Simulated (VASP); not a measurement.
# Cr (Im-3m) in VASP: a series of runs

Cr is run at these levels: PBE; tasks: single point, relaxation of cell and atoms.

Everything below comes from runs of VASP 6.6.1. Logs are shortened: lines on timing, memory, paths and dates and some standing lists are left out, and cuts for length are marked.

## 1. The cell of the first run

Symmetry: Im-3m, No. 229, cubic system. The conventional cell has a = 2.848 Å, b = 2.848 Å, c = 2.848 Å, α = 90.00°, β = 90.00°, γ = 90.00°. Cr (site symmetry m-3m) has 14 Cr at 2.47 to 2.85 Å within 3.3 Å.

## 2. Single point, PBE

INCAR reads:

```
PREC     = Accurate       # precision mode
ENCUT    = 520            # plane-wave cutoff, eV
EDIFF    = 1E-7           # SCF threshold, eV
ISMEAR   = 0              # smearing method
SIGMA    = 0.1            # smearing width, eV
LREAL    = False          # projectors in reciprocal space
LASPH    = True           # aspherical terms in the spheres
NELM     = 60             # most SCF steps
ALGO     = Normal         # electronic algorithm
ISIF     = 2              # what is computed and relaxed
LWAVE    = False          # write WAVECAR
LCHARG   = True           # write CHGCAR
GGA      = PE             # functional
LELF     = True           # ELF
LVHAR    = True         
NBANDS   = 12             # bands
```

KPOINTS reads:

```
regular mesh
0
Gamma
  20 20 20
```

POSCAR reads:

```
Cr
1.0
    0.0000000000      2.0139386812      2.0139386812
    1.4240658809      0.0000000000      2.0139386812
    1.4240658809      2.0139386812      0.0000000000
Cr
1
Direct
    0.0000000000      0.0000000000      0.0000000000
```

Potentials or basis: VASP PAW PBE potentials, release 64 (Cr_pv).

Command:

```bash
> cat potpaw_PBE.64/Cr_pv/POTCAR > POTCAR
> mpirun -np 1 vasp_std > vasp.out
```

OUTCAR:

```text
PREC = Accurate
   ENCUT = 520
   EDIFF = 1E-7
   ISMEAR = 0
   LREAL = False
   LASPH = True
   NELM = 60
   ISIF = 2
   GGA = PE

 ion  position               nearest neighbor table
   1  0.000  0.000  0.000-

  LATTYP: Found a body centered cubic cell.
 ALAT       =     2.8481368518

  Lattice vectors:

 A1 = (  -1.4240658809,   0.0000000000,   2.0139386812)
 A2 = (   1.4240658809,  -2.0139386812,   0.0000000000)
 A3 = (   1.4240658809,   2.0139386812,   0.0000000000)

Analysis of symmetry for initial positions (statically):
=====================================================================
 Subroutine PRICEL returns:
 Original cell was already a primitive cell.

 Routine SETGRP: Setting up the symmetry group for a
 body centered cubic supercell.

 Subroutine GETGRP returns: Found 48 space group operations
 (whereof 48 operations were pure point group operations)
 out of a pool of 48 trial point group operations.

The static configuration has the point symmetry O_h .

Analysis of symmetry for dynamics (positions and initial velocities):
=====================================================================
 Subroutine PRICEL returns:
 Original cell was already a primitive cell.

 Routine SETGRP: Setting up the symmetry group for a
 body centered cubic supercell.

 Subroutine GETGRP returns: Found 48 space group operations
 (whereof 48 operations were pure point group operations)
 out of a pool of 48 trial point group operations.

The dynamic configuration has the point symmetry O_h .

 Subroutine INISYM returns: Found 48 space group operations
 (whereof 48 operations are pure point group operations),
 and found     1 'primitive' translations

----------------------------------------------------------------------------------------

                                     Primitive cell

  volume of cell :      11.5519

  direct lattice vectors                    reciprocal lattice vectors
     0.000000000  2.013938681  2.013938681    -0.351107352  0.248269724  0.248269724
     1.424065881  0.000000000  2.013938681     0.351107352 -0.248269724  0.248269724
     1.424065881  2.013938681  0.000000000     0.351107352  0.248269724 -0.248269724

  length of vectors
     2.848139397  2.466558867  2.466558867     0.496540113  0.496540113  0.496540113

  position of ions in fractional coordinates (direct lattice)
     0.000000000  0.000000000  0.000000000

  ion indices of the primitive-cell ions
   primitive index   ion index
                 1           1

----------------------------------------------------------------------------------------

 KPOINTS: regular mesh

Automatic generation of k-mesh.
 Grid dimensions read from file:
 generate k-points for:   20   20   20

 Generating k-lattice:

  Cartesian coordinates                     Fractional coordinates (reciprocal lattice)
    -0.017555368  0.012413486  0.012413486     0.050000000  0.000000000  0.000000000
     0.017555368 -0.012413486  0.012413486     0.000000000  0.050000000  0.000000000
     0.017555368  0.012413486 -0.012413486     0.000000000  0.000000000  0.050000000

  Length of vectors
     0.024827006  0.024827006  0.024827006

  Shift w.r.t. Gamma in fractional coordinates (k-lattice)
     0.000000000  0.000000000  0.000000000

 Subroutine IBZKPT returns following result:
 ===========================================

 Found    256 irreducible k-points:

 Following reciprocal coordinates:
            Coordinates               Weight
  0.000000  0.000000  0.000000      1.000000
  0.050000  0.000000  0.000000     12.000000
  0.100000  0.000000  0.000000     12.000000
  0.150000  0.000000  0.000000     12.000000
  0.200000  0.000000  0.000000     12.000000
  0.250000  0.000000  0.000000     12.000000
[... 16 lines left out ...]
  0.300000  0.100000  0.000000     48.000000
  0.350000  0.100000  0.000000     48.000000
 [... further k-points ...]
   k-points           NKPTS =    256   k-points in BZ     NKDIM =    256   number of bands    NBANDS=     12
   number of dos      NEDOS =    301   number of ions     NIONS =      1
   total plane-waves  NPLWV =   7776
   dimension x,y,z NGX =    24 NGY =   18 NGZ =   18
   dimension x,y,z NGXF=    48 NGYF=   36 NGZF=   36
   ions per type =               1
   NGX,Y,Z   is equivalent  to a cutoff of  14.01, 12.13, 12.13 a.u.
   NGXF,Y,Z  is equivalent  to a cutoff of  28.02, 24.26, 24.26 a.u.
 SYSTEM =  unknown system
   PREC   = accura    normal or accurate (medium, high low for compatibility)
   ISTART =      0    job   : 0-new  1-cont  2-samecut
   ICHARG =      2    charge: 1-file 2-atom 10-const
   ISPIN  =      1    spin polarized calculation?
   LNONCOLLINEAR =      F non collinear calculations
   LSORBIT =      F    spin-orbit coupling
   LASPH  =      T    aspherical Exc in radial PAW
   ENCUT  =  520.0 eV  38.22 Ry    6.18 a.u.   5.30  4.59  4.59*2*pi/ulx,y,z
   NELM   =     60;   NELMIN=  2; NELMDL= -5     # of ELM steps
   EDIFF  = 0.1E-06   stopping-criterion for ELM
   LREAL  =      F    real-space projection
   EDIFFG = 0.1E-05   stopping-criterion for IOM
   NSW    =      0    number of steps for IOM
   IBRION =     -1    ionic relax: 0-MD 1-quasi-New 2-CG
   NFREE  =      0    steps in history (QN), initial steepest desc. (CG)
   ISIF   =      2    stress and relaxation
   ISYM   =      2    0-nonsym 1-usesym 2-fastsym
   POTIM  = 0.5000    time-step for ionic-motion
   TEBEG  =    0.0;   TEEND  =   0.0 temperature during run
   PSTRESS=    0.0 pullay stress
   NELECT =      12.0000    total number of electrons
   NUPDOWN=      -1.0000    fix difference up-down
   EMIN   =  10.00;   EMAX   =-10.00  energy-range for DOS
   EFERMI =   0.00;   METHOD = LEGACY
   ISMEAR =     0;   SIGMA  =   0.10  broadening in eV -4-tet -1-fermi 0-gaus
   EFERMI_NEDOS =   21; number of points for ismear=-14 and -15
   IALGO  =     38    algorithm
   IMIX   =      4    mixing-type and parameters
     AMIX     =   0.40;   BMIX     =  1.00
     AMIX_MAG =   1.60;   BMIX_MAG =  1.00
  volume/ion in A,a.u.               =      11.55        77.96
  Fermi-wavevector in a.u.,A,eV,Ry     =   1.657999  3.133165 37.401903  2.748962
  Thomas-Fermi vector in A             =   2.745656
   LORBIT       =      0    0 simple, 1 ext, 2 COOP (PROOUT), +10 PAW based schemes
   GGA     = PE    functional components
   LHFCALC =     F    Hartree Fock is set to
   AEXX    =    0.0000 exact exchange contribution
   IVDW    =     0    specifies the selected vdW correction
   LEPSILON=     F    determine dielectric tensor
   LRPA    =     F    only Hartree local field effects (RPA)
 non-spin polarized calculation
 Gauss-broadening in eV      SIGMA  =   0.10
  energy-cutoff  :      520.00
  volume of cell :       11.55
 maximum number of plane-waves:       329
 NGX is ok and might be reduce to    24
   NGX = 11   NGY =  9   NGZ =  9

 number of electron      11.9999996 magnetization

 Free energy of the ion-electron system (eV)
  ---------------------------------------------------
  ext. energy  EPLUGINS =         0.00000000
  ---------------------------------------------------
  free energy    TOTEN  =        -9.51873871 eV

  energy without entropy =       -9.51529650  energy(sigma->0) =       -9.51701760

 E-fermi :  10.9895     XC(G=0): -13.6732

 val. band max:       10.9828887836   @ k =  -0.4500   0.1000  -0.0000
 cond. band min:      10.9997545360   @ k =   0.3000   0.1500   0.1000
 fundamental gap:      0.0168657524
 Fermi energy:        10.9894507689

 k-point     1 :       0.0000    0.0000    0.0000
  band No.  band energies     occupation
      1     -31.7551      2.00000
      2     -31.7551      2.00000
      3     -31.7551      2.00000
      4       3.1146      2.00000
      5      10.0604      2.00000
      6      10.0604      2.00000
      7      10.0604      2.00000
      8      12.1139      0.00000
      9      12.1139      0.00000
     10      18.0791      0.00000
     11      33.2729      0.00000
     12      33.2729      0.00000

 k-point     2 :       0.0500    0.0000    0.0000
  band No.  band energies     occupation
      1     -31.7785      2.00000
      2     -31.7622      2.00000
      3     -31.7552      2.00000
      4       3.2248      2.00000
      5      10.0176      2.00000
      6      10.0538      2.00000
      7      10.1349      2.00000
      8      12.0650      0.00000
      9      12.1168      0.00000
     10      18.0791      0.00000
     11      33.0127      0.00000
     12      33.2442      0.00000

 k-point     3 :       0.1000    0.0000    0.0000
  band No.  band energies     occupation
      1     -31.8463      2.00000
      2     -31.7830      2.00000
      3     -31.7556      2.00000
      4       3.5480      2.00000
      5       9.8952      2.00000
      6      10.0240      2.00000
      7      10.3545      2.00000
      8      11.9445      0.00000
      9      12.1267      0.00000
     10      18.0791      0.00000
     11      32.2644      0.00000
     12      33.0878      0.00000

 k-point     4 :       0.1500    0.0000    0.0000
  band No.  band energies     occupation
      1     -31.9508      2.00000
      2     -31.8153      2.00000
      3     -31.7563      2.00000
      4       4.0599      2.00000
      5       9.7092      2.00000
      6       9.9492      2.00000
      7      10.7071      1.99993
      8      11.8195      0.00000
      9      12.1464      0.00000
     10      18.0789      0.00000
     11      31.0879      0.00000
     12      32.6549      0.00000

 k-point     5 :       0.2000    0.0000    0.0000
  band No.  band energies     occupation
      1     -32.0810      2.00000
      2     -31.8558      2.00000
      3     -31.7571      2.00000
      4       4.7128      2.00000
      5       9.4825      2.00000
      6       9.8309      2.00000
      7      11.1720      0.00984
      8      11.7590      0.00000
      9      12.1786      0.00000
     10      18.0788      0.00000
     11      29.5600      0.00000
     12      31.9065      0.00000
[... 228 lines left out ...]
      1     -32.0073      2.00000
      2     -31.8147      2.00000
      3     -31.7772      2.00000
      4       4.3563      2.00000
      5       9.6863      2.00000
      6       9.7727      2.00000
      7      10.9681      1.23687
      8      11.7115      0.00000
      9      12.2102      0.00000
     10      18.0789      0.00000
     11      30.7705      0.00000
     12      31.8971      0.00000

 k-point    22 :       0.2500    0.1000    0.0000
  band No.  band energies     occupation
      1     -32.1240      2.00000
      2     -31.8538      2.00000
      3     -31.7841      2.00000
      4       4.9929      2.00000
      5       9.4829      2.00000
      6       9.6128      2.00000
      7      11.4615      0.00000
      8      11.6372      0.00000
      9      12.2798      0.00000
     10      18.0787      0.00000
     11      29.5133      0.00000
     12      30.9202      0.00000

 k-point    23 :       0.3000    0.1000    0.0000
  band No.  band energies     occupation
      1     -32.2498      2.00000
      2     -31.9031      2.00000
      3     -31.7875      2.00000
      4       5.6894      2.00000
      5       9.2418      2.00000
      6       9.4970      2.00000
      7      11.6455      0.00000
      8      12.0423      0.00000
      9      12.3617      0.00000
     10      18.0784      0.00000
     11      27.8746      0.00000
     12      29.9952      0.00000

 k-point    24 :       0.3500    0.1000    0.0000
  band No.  band energies     occupation
      1     -32.3728      2.00000
      2     -31.9543      2.00000
      3     -31.7898      2.00000
      4       6.3048      2.00000
      5       9.0126      2.00000
      6       9.5325      2.00000
      7      11.7380      0.00000
      8      12.3920      0.00000
      9      12.7276      0.00000
     10      18.0780      0.00000
     11      26.0502      0.00000
     12      29.1621      0.00000

 [... further k-points ...]

------------------------ aborting loop because EDIFF is reached ----------------------------------------

  FORCE on cell =-STRESS in cart. coord.  units (eV):
  Direction    XX          YY          ZZ          XY          YZ          ZX
  --------------------------------------------------------------------------------------
  -------------------------------------------------------------------------------------
  Total       -0.0422096     -0.0422098     -0.0422098      0.0000000      0.0000000     -0.0000000
  in kB       -5.8542260     -5.8542573     -5.8542573      0.0000000      0.0000000     -0.0000000
  external PRESSURE =      -5.8542469 kB  Pullay stress =       0.0000000 kB

 VOLUME and BASIS-vectors are now :
 -----------------------------------------------------------------------------
  energy-cutoff  :      520.00
  volume of cell :       11.55
      direct lattice vectors                 reciprocal lattice vectors
     0.000000000  2.013938681  2.013938681    -0.351107352  0.248269724  0.248269724
     1.424065881  0.000000000  2.013938681     0.351107352 -0.248269724  0.248269724
     1.424065881  2.013938681  0.000000000     0.351107352  0.248269724 -0.248269724

 POSITION                                       TOTAL-FORCE (eV/Angst)
 -----------------------------------------------------------------------------------
      0.00000      0.00000      0.00000         0.000000     -0.000000      0.000000
 -----------------------------------------------------------------------------------
    total drift:                                0.000000      0.000000      0.000000

  FREE ENERGIE OF THE ION-ELECTRON SYSTEM (eV)
  ---------------------------------------------------
  free  energy   TOTEN  =        -9.5187387083 eV

  energy  without entropy=       -9.5152964982  energy(sigma->0) =       -9.51701760
```

Wall time 11 s (1 thread of Intel Xeon 6975P-C (Granite Rapids), shared host); peak memory 0.15 GiB.

What came out:

* Free energy: -9.5187 eV
* Pressure: -0.6 GPa
* Band gap on the k mesh: zero (bands 6 and 7 overlap by 3.35 eV)

Caveat: an empty level that is flat over the whole mesh can mark a ghost state of the potentials, or a narrow d or f band; the run has no spin polarisation.

## 3. Relaxation of cell and atoms, PBE

INCAR reads:

```
PREC = Accurate
ENCUT = 600
EDIFF = 1E-7
ISMEAR = 0
SIGMA = 0.1
LREAL = F
LASPH = T
NELM = 80
ALGO = Fast
ISIF = 3
LWAVE = F
LCHARG = F
GGA = PE
IBRION = 2
NSW = 80
EDIFFG = -0.01
```

KPOINTS reads:

```
Automatic mesh
0
Gamma
  20 20 20
```

POSCAR reads:

```
Cr
1.0
    0.0000000000      2.0149370471      2.0149309204
    1.4247826087      0.0000000000      2.0149309204
    1.4247826087      2.0149370471      0.0000000000
Cr
1
Direct
    0.0000000000      0.0000000000      0.0000000000
```

Potentials or basis: VASP PAW PBE potentials, release 64 (Cr_pv).

Command:

```bash
> cat potpaw_PBE.64/Cr_pv/POTCAR > POTCAR
> mpirun -np 1 vasp_std > vasp.out
```

It took 31 s on 1 thread of Intel Xeon 6975P-C (Granite Rapids), shared host; peak memory 0.16 GiB.

The run converged. Its results:

```yaml
Free_energy: -9.5186 eV
Relaxed_volume: 11.52 Å³/atom
Relaxed_cell: a = 2.846 Å, b = 2.465 Å, c = 2.465 Å, α = 70.53°, β = 54.74°, γ = 54.74°
Space_group_after_relaxing_to_0.1_Å: Im-3m (No. 229)
Energy_gained_by_relaxing: 0.1 meV/atom
Ionic_steps: 3
Pressure_after_relaxing: 0.0 GPa
Band_gap_on_the_k_mesh: zero (bands 6 and 7 overlap by 3.36 eV)
```

The path:
| step | energy change (eV) | largest force (eV/Å) | pressure (GPa) | volume (Å³) |
| --- | --- | --- | --- | --- |
| 1 | 0.0000 | 0.0000 | -0.99 | 11.57 |
| 2 | 0.0002 | 0.0000 | 1.68 | 11.45 |
| 3 | -0.0001 | 0.0000 | 0.02 | 11.52 |

Final structure:
```xyz
1
Lattice="0.0000 2.0123 2.0123 1.4229 0.0000 2.0123 1.4229 2.0123 0.0000" Properties=species:S:1:pos:R:3 pbc="T T T"
Cr    0.0000    0.0000    0.0000
```

Levels at points of the mesh, in eV from the Fermi level:
```csv
k point,band 2,band 3,band 4,band 5,band 6,band 7,band 8,band 9,band 10
"(0.00, 0.00, 0.00)",-42.74,-42.74,-7.88,-0.93,-0.93,-0.93,1.13,1.13,7.09
"(0.50, 0.00, 0.00)",-43.03,-42.75,-4.46,-2.48,1.10,1.13,1.47,2.83,7.08
"(0.00, 0.50, 0.50)",-43.37,-43.37,-4.34,-4.34,2.43,2.43,2.43,7.09,10.61
```

Caveat: the run has no spin polarisation. Spin polarisation is off, so any magnetic state and its effect on volume and gap are missing.

## 4. Single point, PBE

INCAR reads:

```
SYSTEM = Cr
ALGO = Fast ; EDIFF = 1E-7
ENCUT = 520 ; GGA = PE
ISIF = 2 ; ISMEAR = 1
ISYM = 0 ; LASPH = .True.
LCHARG = .False. ; LREAL = .False.
LWAVE = .False. ; NBANDS = 12
NELM = 60 ; PREC = Accurate
SIGMA = 0.1
```

KPOINTS reads:

```
Automatic mesh
0
Gamma
  20 20 20
  0.5 0.5 0.5
```

POSCAR reads:

```
Cr
1.0
    0.0000000000      2.0139386812      2.0139386812
    1.4240658809      0.0000000000      2.0139386812
    1.4240658809      2.0139386812      0.0000000000
Cr
1
Direct
    0.0000000000      0.0000000000      0.0000000000
```

Command:

```bash
> cat potpaw_PBE.64/Cr_pv/POTCAR > POTCAR
> mpirun -np 1 vasp_std > vasp.out
```

Wall time 18 min (1 thread of Intel Xeon 6975P-C (Granite Rapids), shared host); peak memory 3.1 GiB.

Results (log left out):

* Free energy: -9.5153 eV
* Pressure: -0.5 GPa
* Band gap on the k mesh: zero (bands 6 and 7 overlap by 3.28 eV)

Levels at points of the mesh, in eV from the Fermi level:
| k point | band 4 | band 5 | band 6 | band 7 | band 8 | band 9 |
| --- | --- | --- | --- | --- | --- | --- |
| (0.03, 0.03, 0.03) | -7.84 | -0.94 | -0.93 | -0.91 | 1.12 | 1.13 |

Caveat: the run has no spin polarisation. Spin polarisation is off, so any magnetic state and its effect on volume and gap are missing.

## 5. Overview

| task | cell | k mesh | cutoff (eV) | smearing | gap on the mesh (eV) | pressure (GPa) |
| --- | --- | --- | --- | --- | --- | --- |
| single point | a = 2.848, b = 2.467, c = 2.467 Å, angles 70.5, 54.7, 54.7°, 1 atom | 20 × 20 × 20 | 520 | gaussian 0.1 eV | none | -0.6 |
| relaxation of cell and atoms | relaxed from a = 2.850, b = 2.468, c = 2.468 Å, angles 70.5, 54.7, 54.7°, 1 atom | 20 × 20 × 20 | 600 | gaussian 0.1 eV | none | 0.0 |
| single point | a = 2.848, b = 2.467, c = 2.467 Å, angles 70.5, 54.7, 54.7°, 1 atom | 20 × 20 × 20, shifted | 520 | methfessel-paxton 0.1 eV | none | -0.5 |

Alike in all rows: level PBE; potentials or basis VASP PAW PBE potentials, release 64 (Cr_pv); no spin polarisation.

Caveats: the run has no spin polarisation; an empty level that is flat over the whole mesh can mark a ghost state of the potentials, or a narrow d or f band (at least some runs).

Absolute energies hang on the potentials; compare differences alone.
